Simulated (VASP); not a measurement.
LiCl: single point with PBEsol

Crystal: LiCl.

```
Li Cl
1.0
     2.48078    2.48078    0.00000
    -2.48078    2.48078    0.00000
     0.00000    2.48078    2.56795
Li Cl
1 1
Direct
  0.00000 0.00000 0.00000
  0.50000 0.50000 0.00000
```

This cell differs from its parent crystal: in-plane strain -0.02, then relaxed in part.

| Item | Value |
| --- | --- |
| Program | VASP 6.6.1 |
| Task | single point |
| Functional | PBEsol |
| Potentials or basis | VASP PAW PBE potentials, release 64 (Li_sv, Cl) |
| Cutoff | 750 eV |
| k mesh | 8 × 8 × 8 |
| Occupations | gaussian, width 0.01 eV |
| Spin | no spin polarisation |

* Pressure: 1.0 GPa
* Band gap on the k mesh: 6.46 eV

Stress tensor (GPa, compression positive):
```
 1.59  0.00  0.00
 0.00  1.59  0.00
 0.00  0.00 -0.06
```

Levels at points of the mesh, in eV from the valence-band top:
```
           k point  band 3  band 4  band 5  band 6  band 7  band 8
(0.00, 0.00, 0.00)   -0.09   -0.09    0.00    6.46   11.60   11.92
(0.50, 0.00, 0.00)   -3.21   -0.40   -0.30    6.56    9.22    9.51
(0.50, 0.50, 0.00)   -3.33   -1.48   -1.23    7.82    7.88   12.95
(0.00, 0.00, 0.50)   -3.34   -1.23   -1.23    7.91    8.04   12.46
```

Run time: 16 s on 1 thread of Intel(R) Xeon(R) Platinum 8375C CPU @ 2.90GHz (Ice Lake), on a shared host, peak memory 0.18 GiB.

Caveat: the cell differs from its parent crystal (in-plane strain -0.02, then relaxed in part); the PAW data sets were made with another functional, which shifts forces and pressure a little. A k mesh can miss the band edges.
